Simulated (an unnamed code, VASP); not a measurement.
## TiCl2: VASP beside the unnamed code

File INCAR:

```
SYSTEM = TiCl2
ALGO = Normal
DIPOL = 0.5 0.5 0.286
EDIFF = 1E-6
ENCUT = 400
GGA = PE
GGA_COMPAT = .FALSE.
IDIPOL = 3
ISIF = 2
ISMEAR = -1
LASPH = .TRUE.
LCHARG = .FALSE.
LDIPOL = .TRUE.
LMAXMIX = 4
LORBIT = 11
LORBMOM = .TRUE.
LREAL = .FALSE.
LSORBIT = .TRUE.
LWAVE = .FALSE.
MAGMOM = 0 0 0 0 0 0 0 0 0
NBANDS = 39
NELM = 200
NELMDL = -8
PREC = Accurate
SIGMA = 0.05
```

The input KPOINTS:

```
k-points
0
G
  9 9 1
  0 0 0
```

Contents of POSCAR:

```
TiCl2
1.0
    3.2773597006     -0.0000002847      0.0000000000
   -1.6386796038      2.8382769004      0.0000000000
    0.0000000000      0.0000000000     29.7377532000
Ti Cl
1 2
Direct
    0.0000000000      0.0000000000      0.2858319505
    0.6666666667      0.3333333333      0.2326171787
    0.6666666667      0.3333333333      0.3390467223
```

Input for the unnamed code:

```yaml
crystal:
  lattice:
    - [3.2773597006, -2.847e-07, 0.0]
    - [-1.6386796038, 2.8382769004, 0.0]
    - [0.0, 0.0, 29.7377532]
  atoms:
    - { symbol: Ti, position: [0.0, 0.0, 0.2858319505] }
    - { symbol: Cl, position: [0.6666666667, 0.3333333333, 0.2326171787] }
    - { symbol: Cl, position: [0.6666666667, 0.3333333333, 0.3390467223] }
  periodic: [true, true, false]
basis:
  ecutwfc: 420
kpoints:
  mp_grid: { grid: [9, 9, 1] }
hamiltonian:
  xc: pbe
  pseudopotentials: { kind: paw_fr }
scf:
  occupations: { method: fermi_dirac, width: 0.025 }
output:
  forces: true
  eigenvalues: true
  stress: true
magnetization:
  noncollinear: true
  spin_orbit: true
```

Alike in both runs: task single point; functional PBE; k mesh 9 × 9 × 1; non-collinear spin, spin-orbit coupling.

|  | VASP | unnamed code |
| --- | --- | --- |
| version | VASP 6.6.1 | unnamed code |
| potentials or method | VASP PAW PBE potentials, release 64 (Ti_sv, Cl) | scalar-relativistic, plane waves, PAW |
| plane-wave cutoff (eV) | 400 | 420 |
| occupations | fermi-dirac, width 0.05 eV | fermi-dirac, width 0.025 eV |
| valence electrons in the cell | 26 | 26 |

```tsv
	VASP	unnamed code	unnamed code less VASP
rms of the force components (eV/Å)	0.012	0.000	-0.0120
```

Atom by atom the forces differ by 0.012 eV/Å (rms over components).

How long it took:

- unnamed code: 26 s of wall time on 1 thread of an Arm Neoverse V2, started by `dft run input.yaml --threads 1 --pin off --max-ram 2048MiB --backend cpu --events-out ev --progress --plain --runs-dir out`.

Each time is that of a single run on a shared host, so it is rough. A time includes anything else that the run computed. The unnamed code was a development build. These times show the scale of the cost.
